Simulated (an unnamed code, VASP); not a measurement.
# Bi2Te2O: VASP beside the unnamed code

```
Bi Te O
1.0
     6.26921    0.00000    0.00000
     0.00000    6.26921    0.00000
     0.00000    0.00000    9.23650
Bi Te O
4 4 2
Cartesian
  1.9523 1.9523 6.2403
  4.3169 4.3169 6.2403
  1.1823 5.0869 1.6220
  5.0869 1.1823 1.6220
  1.5055 1.5055 9.5288
  4.7637 4.7637 9.5288
  1.6291 4.6401 4.9106
  4.6401 1.6291 4.9106
  0.0000 0.0000 2.9650
  3.1346 3.1346 7.5832
```

Alike in both runs: functional PBE; k mesh 2 × 2 × 2; occupations gaussian, width 0.15 eV; no spin polarisation.

The unnamed code relaxed the structure, and its values are those at the end. VASP's run is a single point on that final structure, the one shown.

|  | VASP | unnamed code |
| --- | --- | --- |
| version | VASP 6.6.1 | unnamed code |
| potentials or method | VASP PAW PBE potentials, release 64 (Bi_d, Te, O) | scalar-relativistic, plane waves, PAW |
| plane-wave cutoff (eV) | 520 | 420 |
| valence electrons in the cell | 96 | 136 |

```tsv
	VASP	unnamed code	unnamed code less VASP
gap on the k mesh at the Fermi level (eV)	1.08	1.08	+0.001
least direct gap on the mesh (eV)	1.16	1.16	+0.002
pressure (GPa)	0.4	0.4	-0.03
rms of the force components (eV/Å)	0.036	0.020	-0.0162
```

The functional is the same, so the differences come from potentials, cutoffs and numerics. VASP's potentials hold 96 valence electrons a cell and the unnamed code's 136, so a difference there can come from the potentials and not from the codes.

The k mesh is coarse, so the values compare programs but aren't converged. Neither program's run includes spin-orbit coupling.

Cost of the runs:

|  | VASP | unnamed code |
| --- | --- | --- |
| wall time | not given | 86 s |
| run on | 1 core | 1 thread |
| processor | Intel Xeon Platinum 8488C (Sapphire Rapids) | Intel Xeon 6975P-C (Granite Rapids) |
| launch command | `mpirun -np 1 vasp_std > vasp.out` | `dft run input.yaml --threads 1 --pin off --max-ram 2560MiB --backend cpu --events-out ev --progress --plain --runs-dir out` |

Each run was timed once on a shared host, so it is rough. The unnamed code's time covers its whole relaxation, of 17 steps. The unnamed code was a development build.
